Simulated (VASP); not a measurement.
# TaSi14Ni16 (a cell with a defect) in VASP: single point with PBE

Aim: the single point of TaSi14Ni16 (a cell with a defect) with PBE.

All numbers are computed with VASP 6.6.1; they aren't measurements. Logs are shortened: lines on timing, memory, paths and dates and some standing lists are left out, and cuts for length are marked.

### 1 The cell of the first run

The cell holds a defect, 31 atoms: a = 8.324 Å, b = 8.324 Å, c = 8.324 Å, α = 103.76°, β = 131.83°, γ = 95.47°.

### 2 Single point, PBE

INCAR reads:

```
SYSTEM = TaSi14Ni16
ALGO = Normal ; EDIFF = 1E-6
ENCUT = 520 ; GGA = PE
GGA_COMPAT = .FALSE. ; ISIF = 2
ISMEAR = 1 ; LASPH = .TRUE.
LCHARG = .FALSE. ; LREAL = Auto
LWAVE = .FALSE. ; NBANDS = 134
NELM = 120 ; PREC = Accurate
SIGMA = 0.1
```

KPOINTS reads:

```
k-points
0
G
  3 2 3
  0 0 0
```

POSCAR reads:

```
TaSi14Ni16
1.0
   -5.1384092200      3.3970616600      5.5985036000
    5.1384092200     -3.3970616600      5.5985036000
    5.1384092200      3.3970616600     -5.5985036000
Si Ta Ni
14 1 16
Direct
    0.1791514968      0.2055332494      0.7913401961
    0.1715144950      0.7174738301      0.2960345222
    0.6609467030      0.1927142361      0.2811136606
    0.3388860169      0.3098928916      0.2248115113
    0.8207565451      0.2966610975      0.7146203666
    0.8285476870      0.7847104587      0.2101110619
    0.3219709717      0.1217037419      0.5262235576
    0.3213764894      0.6146401139      0.0464553284
    0.8363931941      0.1185016866      0.0336997957
    0.8367947068      0.6236275509      0.5464578548
    0.1636873533      0.3840282800      0.4721070368
    0.1630284299      0.8787304137      0.9594538148
    0.6780648119      0.3806488877      0.9797940397
    0.6787053647      0.8879208748      0.4598111970
    0.5002964109      0.7513463795      0.7530979650
    0.4748220144      0.0888175620      0.8758428230
    0.4816721670      0.6123818068      0.4050010991
    0.9626718977      0.0936630895      0.3742609415
    0.9618764769      0.6027901392      0.8846470481
    0.0372097199      0.4086959814      0.1315015095
    0.0381150386      0.8994610079      0.6213897713
    0.5252876081      0.4134624433      0.6302426139
    0.5184388928      0.8900970732      0.1011064236
    0.0182288349      0.4057452545      0.6277873012
    0.0133098325      0.9078884081      0.1168661687
    0.5452457035      0.4058123295      0.1521341920
    0.5426397673      0.9486274229      0.6142140791
    0.4546200874      0.0967489513      0.3537126507
    0.4571215050      0.5536965492      0.8914466922
    0.9818071083      0.0965782897      0.8782254838
    0.9867114872      0.5944009167      0.3891597899
```

Potentials or basis: VASP PAW PBE potentials, release 64 (Si, Ta_pv, Ni).

Started as:

```console
$ cat potpaw_PBE.64/Si/POTCAR potpaw_PBE.64/Ta_pv/POTCAR potpaw_PBE.64/Ni/POTCAR > POTCAR
$ mpirun -np 1 vasp_std > vasp.out
```

OUTCAR:

```text
SYSTEM = TaSi14Ni16
   EDIFF = 1E-6
   ENCUT = 520
   GGA = PE
   ISIF = 2
   ISMEAR = 1
   LASPH = .TRUE.
   LREAL = Auto
   NELM = 120
   PREC = Accurate

 ion  position               nearest neighbor table
   1  0.179  0.206  0.791-  21 2.32  24 2.34  26 2.35  30 2.38  18 2.44  16 2.44   4 2.73   5 2.83
                            29 3.07   7 3.11
   2  0.172  0.717  0.296-  25 2.32  20 2.34  31 2.38  27 2.41  19 2.42  17 2.44   6 2.60  15 2.74
                             8 3.07   7 3.08
   3  0.661  0.193  0.281-  26 2.25  23 2.29  28 2.30  24 2.33  18 2.39  16 2.43   4 2.72   5 2.73
[... 19 lines left out ...]
  13  0.678  0.381  0.980-  29 2.28  20 2.30  26 2.31  22 2.38  16 2.40  31 2.44   9 2.63   7 2.77
                             6 3.08   5 3.11
  14  0.679  0.888  0.460-  27 2.22  21 2.30  23 2.33  17 2.44  30 2.47  28 2.54  10 2.67   8 2.68
                             6 3.07
  15  0.500  0.751  0.753-  27 2.34  29 2.35   2 2.74   6 2.74  17 2.74  23 2.75  16 2.83  22 2.83
                             9 2.98  11 2.98  25 2.99  31 2.99
  16  0.475  0.089  0.876-   9 2.30   7 2.38  13 2.40   3 2.43   1 2.44  27 2.64  23 2.66  21 2.69
                            26 2.76  15 2.83
  17  0.482  0.612  0.405-   4 2.29  10 2.32   8 2.33   2 2.44  14 2.44  22 2.66  27 2.71  20 2.73
                            15 2.74  26 2.76
  18  0.963  0.094  0.374-   7 2.30   6 2.34   9 2.35   3 2.39  11 2.40   1 2.44  25 2.63  24 2.70
                            21 2.70  23 2.73
  19  0.962  0.603  0.885-   8 2.30   5 2.32  10 2.32  12 2.38   2 2.42  25 2.59  22 2.69  20 2.70
                            24 2.70
  20  0.037  0.409  0.132-  13 2.30   2 2.34  11 2.35   4 2.38   9 2.40   5 2.44  31 2.63  30 2.70
                            19 2.70  17 2.73
  21  0.038  0.899  0.621-  14 2.30   1 2.32  12 2.32  10 2.38   6 2.42  31 2.59  16 2.69  18 2.70
                            30 2.70
  22  0.525  0.413  0.630-  11 2.30  13 2.38   7 2.40   4 2.43   5 2.44  29 2.64  17 2.66  19 2.69
                            28 2.76  15 2.83
  23  0.518  0.890  0.101-   3 2.29  12 2.32  14 2.33   6 2.44   8 2.44  16 2.66  29 2.71  18 2.73
                            15 2.75  28 2.76
  24  0.018  0.406  0.628-  11 2.28   3 2.33   1 2.34   5 2.38  10 2.40   8 2.47  29 2.62  18 2.70
                            19 2.70  31 2.71
  25  0.013  0.908  0.117-   2 2.32  12 2.33   9 2.33   6 2.39   7 2.44  19 2.59  18 2.63  30 2.71
                            28 2.76  15 2.99
  26  0.545  0.406  0.152-   3 2.25   4 2.30  13 2.31   1 2.35  10 2.38  29 2.47   8 2.53  17 2.76
                            16 2.76  31 2.76
  27  0.543  0.949  0.614-  14 2.22   7 2.28  15 2.34   9 2.40   2 2.41  28 2.47  30 2.62  16 2.64
                            17 2.71   5 3.07
  28  0.455  0.097  0.354-   4 2.25   3 2.30   7 2.31   5 2.35  12 2.38  27 2.47  14 2.54  23 2.76
                            22 2.76  25 2.76
  29  0.457  0.554  0.891-   8 2.22  13 2.28  15 2.35  11 2.40   6 2.41  26 2.47  24 2.62  22 2.64
                            23 2.71   1 3.07
  30  0.982  0.097  0.878-   9 2.28   4 2.33   5 2.34   1 2.38  12 2.40  14 2.47  27 2.62  20 2.70
                            21 2.70  25 2.71
  31  0.987  0.594  0.389-   6 2.32  10 2.33  11 2.33   2 2.38  13 2.44  21 2.59  20 2.63  24 2.71
                            26 2.76  15 2.99

  LATTYP: Found a body centered orthorhombic cell.
 ALAT       =     6.7941233200
 B/A-ratio  =     1.5126040485
 C/A-ratio  =     1.6480429737

  Lattice vectors:

 A1 = (   5.1384092200,   3.3970616600,   5.5985036000)
 A2 = (  -5.1384092200,  -3.3970616600,   5.5985036000)
 A3 = (   5.1384092200,  -3.3970616600,  -5.5985036000)

Analysis of symmetry for initial positions (statically):
=====================================================================
 Subroutine PRICEL returns:
 Original cell was already a primitive cell.

 Routine SETGRP: Setting up the symmetry group for a
 body centered orthorhombic supercell.

 Subroutine GETGRP returns: Found  1 space group operations
 (whereof  1 operations were pure point group operations)
 out of a pool of  8 trial point group operations.

The static configuration has the point symmetry C_1 .

Analysis of symmetry for dynamics (positions and initial velocities):
=====================================================================
 Subroutine PRICEL returns:
 Original cell was already a primitive cell.

 Routine SETGRP: Setting up the symmetry group for a
 body centered orthorhombic supercell.

 Subroutine GETGRP returns: Found  1 space group operations
 (whereof  1 operations were pure point group operations)
 out of a pool of  8 trial point group operations.

The dynamic configuration has the point symmetry C_1 .

 Subroutine INISYM returns: Found  1 space group operations
 (whereof  1 operations are pure point group operations),
 and found     1 'primitive' translations

----------------------------------------------------------------------------------------

                                     Primitive cell
[... 108 lines left out ...]
|     Your reciprocal lattice and k-lattice belong to different lattice       |
|     classes:                                                                |
|                                                                             |
|        The reciprocal lattice is face-centered orthorhombic,                |
|        whereas your k-lattice is triclinic.                                 |
|                                                                             |
|     Results are often still useful ...                                      |
|                                                                             |
 -----------------------------------------------------------------------------

 WARNING: IBZKPT: internal override: KBLOWUP is changed to .FALSE.
      ... skipping the blow-up phase ...

 Subroutine IBZKPT returns following result:
 ===========================================

 Found     10 irreducible k-points:

 Following reciprocal coordinates:
            Coordinates               Weight
  0.000000  0.000000  0.000000      1.000000
  0.333333  0.000000  0.000000      2.000000
  0.000000  0.500000  0.000000      1.000000
  0.333333  0.500000 -0.000000      2.000000
  0.000000 -0.000000  0.333333      2.000000
  0.333333  0.000000  0.333333      2.000000
 -0.333333 -0.000000  0.333333      2.000000
  0.000000  0.500000  0.333333      2.000000
  0.333333  0.500000  0.333333      2.000000
 -0.333333  0.500000  0.333333      2.000000
   k-points           NKPTS =     10   k-points in BZ     NKDIM =     10   number of bands    NBANDS=    134
   number of dos      NEDOS =    301   number of ions     NIONS =     31
   total plane-waves  NPLWV = 262144
   dimension x,y,z NGX =    64 NGY =   64 NGZ =   64
   dimension x,y,z NGXF=   128 NGYF=  128 NGZF=  128
   ions per type =              14   1  16
   NGX,Y,Z   is equivalent  to a cutoff of  12.78, 12.78, 12.78 a.u.
   NGXF,Y,Z  is equivalent  to a cutoff of  25.56, 25.56, 25.56 a.u.
 SYSTEM =  TaSi14Ni16
   PREC   = accura    normal or accurate (medium, high low for compatibility)
   ISTART =      0    job   : 0-new  1-cont  2-samecut
   ICHARG =      2    charge: 1-file 2-atom 10-const
   ISPIN  =      1    spin polarized calculation?
   LNONCOLLINEAR =      F non collinear calculations
   LSORBIT =      F    spin-orbit coupling
   LASPH  =      T    aspherical Exc in radial PAW
   ENCUT  =  520.0 eV  38.22 Ry    6.18 a.u.  15.48 15.48 15.48*2*pi/ulx,y,z
   NELM   =    120;   NELMIN=  2; NELMDL= -5     # of ELM steps
   EDIFF  = 0.1E-05   stopping-criterion for ELM
   LREAL  =      T    real-space projection
   EDIFFG = 0.1E-04   stopping-criterion for IOM
   NSW    =      0    number of steps for IOM
   IBRION =     -1    ionic relax: 0-MD 1-quasi-New 2-CG
   NFREE  =      0    steps in history (QN), initial steepest desc. (CG)
   ISIF   =      2    stress and relaxation
   ISYM   =      2    0-nonsym 1-usesym 2-fastsym
   POTIM  = 0.5000    time-step for ionic-motion
   TEBEG  =    0.0;   TEEND  =   0.0 temperature during run
   PSTRESS=    0.0 pullay stress
   NELECT =     227.0000    total number of electrons
   NUPDOWN=      -1.0000    fix difference up-down
   EMIN   =  10.00;   EMAX   =-10.00  energy-range for DOS
   EFERMI =   0.00;   METHOD = LEGACY
   ISMEAR =     1;   SIGMA  =   0.10  broadening in eV -4-tet -1-fermi 0-gaus
   EFERMI_NEDOS =   21; number of points for ismear=-14 and -15
   IALGO  =     38    algorithm
   IMIX   =      4    mixing-type and parameters
     AMIX     =   0.40;   BMIX     =  1.00
     AMIX_MAG =   1.60;   BMIX_MAG =  1.00
  volume/ion in A,a.u.               =      12.61        85.09
  Fermi-wavevector in a.u.,A,eV,Ry     =   1.365826  2.581037 25.381411  1.865481
  Thomas-Fermi vector in A             =   2.492020
   LORBIT       =      0    0 simple, 1 ext, 2 COOP (PROOUT), +10 PAW based schemes
   GGA     = PE    functional components
   LHFCALC =     F    Hartree Fock is set to
   AEXX    =    0.0000 exact exchange contribution
   IVDW    =     0    specifies the selected vdW correction
   LEPSILON=     F    determine dielectric tensor
   LRPA    =     F    only Hartree local field effects (RPA)
 non-spin polarized calculation
 Methfessel and Paxton  Order N= 1 SIGMA  =   0.10
  energy-cutoff  :      520.00
  volume of cell :      390.90
 maximum number of plane-waves:     10544
 NGX is ok and might be reduce to    64
   NGX = 31   NGY = 31   NGZ = 31

 number of electron     226.9999998 magnetization

 Free energy of the ion-electron system (eV)
  ---------------------------------------------------
  ext. energy  EPLUGINS =         0.00000000
  ---------------------------------------------------
  free energy    TOTEN  =      -188.10638489 eV

  energy without entropy =     -188.09843735  energy(sigma->0) =     -188.10373571

 E-fermi :   9.6097     XC(G=0): -12.1139

 val. band max:        9.6066505220   @ k =   0.0000   0.5000   0.3333
 cond. band min:       9.6266323523   @ k =   0.0000   0.5000   0.3333
 fundamental gap:      0.0199818303
 Fermi energy:         9.6096628937

 k-point     1 :       0.0000    0.0000    0.0000
  band No.  band energies     occupation
      1     -25.6718      2.00000
      2     -25.5731      2.00000
      3     -25.5309      2.00000
      4      -2.9090      2.00000
      5      -1.2569      2.00000
      6      -0.7278      2.00000
[... 1269 lines left out ...]
    124      11.4677     -0.00000
    125      11.6290      0.00000
 [bands above 125 left out]

------------------------ aborting loop because EDIFF is reached ----------------------------------------

  FORCE on cell =-STRESS in cart. coord.  units (eV):
  Direction    XX          YY          ZZ          XY          YZ          ZX
  --------------------------------------------------------------------------------------
  -------------------------------------------------------------------------------------
  Total       -7.6614165     -7.3517046      4.1223842     -2.2235761     -8.0893488     -0.9191318
  in kB      -31.4018754    -30.1324579     16.8964308     -9.1137794    -33.1558430     -3.7672486
  external PRESSURE =     -14.8793008 kB  Pullay stress =       0.0000000 kB

 VOLUME and BASIS-vectors are now :
 -----------------------------------------------------------------------------
  energy-cutoff  :      520.00
  volume of cell :      390.90
      direct lattice vectors                 reciprocal lattice vectors
    -5.138409220  3.397061660  5.598503600     0.000000000  0.147186024  0.089309579
     5.138409220 -3.397061660  5.598503600     0.097306380  0.000000000  0.089309579
     5.138409220  3.397061660 -5.598503600     0.097306380  0.147186024  0.000000000

 POSITION                                       TOTAL-FORCE (eV/Angst)
 -----------------------------------------------------------------------------------
      4.20179      2.59861     -2.27666         0.006954     -0.001519      0.019274
      4.32651     -0.84901      3.31965         0.012744     -0.002109      0.007768
     -0.96149      2.54557      3.20541        -0.008298      0.013297      0.003326
      1.00620      0.86219      2.37358        -0.004147     -0.002822     -0.006017
      0.97900      4.20799      2.25506        -0.007678     -0.005022     -0.004230
      0.85438      0.86268      7.85552        -0.003869     -0.012834      0.000498
[... 23 lines left out ...]
     -0.03599      5.99056      1.12060        -0.013103     -0.003352     -0.002955
     -0.01619      2.65470      6.67315         0.002077      0.002544     -0.007781
 -----------------------------------------------------------------------------------
    total drift:                                0.002982      0.001373     -0.001055

  FREE ENERGIE OF THE ION-ELECTRON SYSTEM (eV)
  ---------------------------------------------------
  free  energy   TOTEN  =      -188.1063848868 eV

  energy  without entropy=     -188.0984373514  energy(sigma->0) =     -188.10373571
```

Run time: 34 min. Hardware: 1 thread of Intel Xeon 8259CL, shared host; peak memory 0.78 GiB.

What came out:

```
Free energy            : -188.1064 eV
Pressure               : -1.5 GPa
Largest force          : 0.043 eV/Å
Band gap on the k mesh : zero (an odd number of electrons rules out a gap without spin polarisation)
```

Forces on the atoms (eV/Å):
```
Si   0.007 -0.002  0.019
Si   0.013 -0.002  0.008
Si  -0.008  0.013  0.003
Si  -0.004 -0.003 -0.006
Si  -0.008 -0.005 -0.004
Si  -0.004 -0.013  0.000
Si   0.008 -0.008 -0.004
Si  -0.013 -0.002  0.013
Si   0.002  0.002 -0.010
Si   0.000  0.005 -0.010
Si   0.003  0.008 -0.010
Si  -0.009  0.013  0.008
Si   0.002 -0.004  0.001
Si  -0.013 -0.007  0.006
Ta   0.003  0.018 -0.020
Ni   0.001 -0.004 -0.009
Ni   0.017  0.005 -0.005
Ni   0.009 -0.008 -0.009
Ni   0.017 -0.004 -0.007
Ni  -0.008  0.008  0.010
Ni  -0.015 -0.002  0.013
Ni  -0.002  0.001  0.014
Ni  -0.014 -0.006 -0.003
Ni   0.011  0.003  0.002
Ni   0.004 -0.003  0.005
Ni   0.010 -0.013  0.012
Ni   0.021 -0.011  0.036
Ni  -0.012  0.013 -0.018
Ni  -0.009  0.008 -0.025
Ni  -0.013 -0.003 -0.003
Ni   0.002  0.003 -0.008
```

Caveat: the k points lie up to 0.41 Å⁻¹ apart, too coarse for converged energies and pressures of a metal; spin-orbit coupling is left out, which moves the levels of the heavy elements; an odd number of electrons without spin polarisation forces a metal; a magnetic or distorted state may lie lower. Spin polarisation is off, so any magnetic state and its effect on volume and gap are missing.
